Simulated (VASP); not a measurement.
## HgTe: single point with LDA

HgTe:

```
Hg Te
1.0
     4.72527    0.00000    0.00000
    -2.36264    4.09221    0.00000
     0.00000    0.00000   10.11739
Hg Te
3 3
Direct
  0.31614 0.31614 0.00000
  0.00000 0.68386 0.66667
  0.68386 0.00000 0.33333
  0.48557 0.48557 0.50000
  0.00000 0.51443 0.16667
  0.51443 0.00000 0.83333
```

```
Program             : VASP 6.6.1
Task                : single point
Functional          : LDA
Potentials or basis : VASP PAW LDA potentials, release 64 (Hg, Te)
Cutoff              : 500 eV
k mesh              : 5 × 5 × 2
Occupations         : gaussian, width 0.02 eV
Spin                : no spin polarisation
```

- Pressure: -2.7 GPa
- Largest force: 0.063 eV/Å
- Band gap on the k mesh: 0.60 eV (least direct gap 0.68 eV)

Forces in eV/Å, atoms in the order of the input:
```
Hg   0.019  0.034  0.000
Hg   0.019 -0.034  0.000
Hg  -0.039  0.000  0.000
Te   0.032  0.055  0.000
Te   0.032 -0.055  0.000
Te  -0.063  0.000  0.000
```

Stress tensor (GPa, compression positive):
```
-2.88  0.00  0.00
 0.00 -2.88  0.00
 0.00  0.00 -2.28
```

Levels at points of the mesh, in eV from the valence-band top:
| k point | band 25 | band 26 | band 27 | band 28 | band 29 | band 30 |
| --- | --- | --- | --- | --- | --- | --- |
| (0.00, 0.00, 0.00) | -0.22 | -0.22 | -0.08 | 0.60 | 1.99 | 1.99 |
| (0.00, 0.00, 0.50) | -0.30 | -0.30 | 0.00 | 1.41 | 1.41 | 1.88 |

It took 70 s on 1 thread of Intel Xeon 8481C, on a shared host, peak memory 0.26 GiB.

Caveat: spin-orbit coupling is left out, which moves the levels of the heavy elements. A k mesh can miss the band edges.
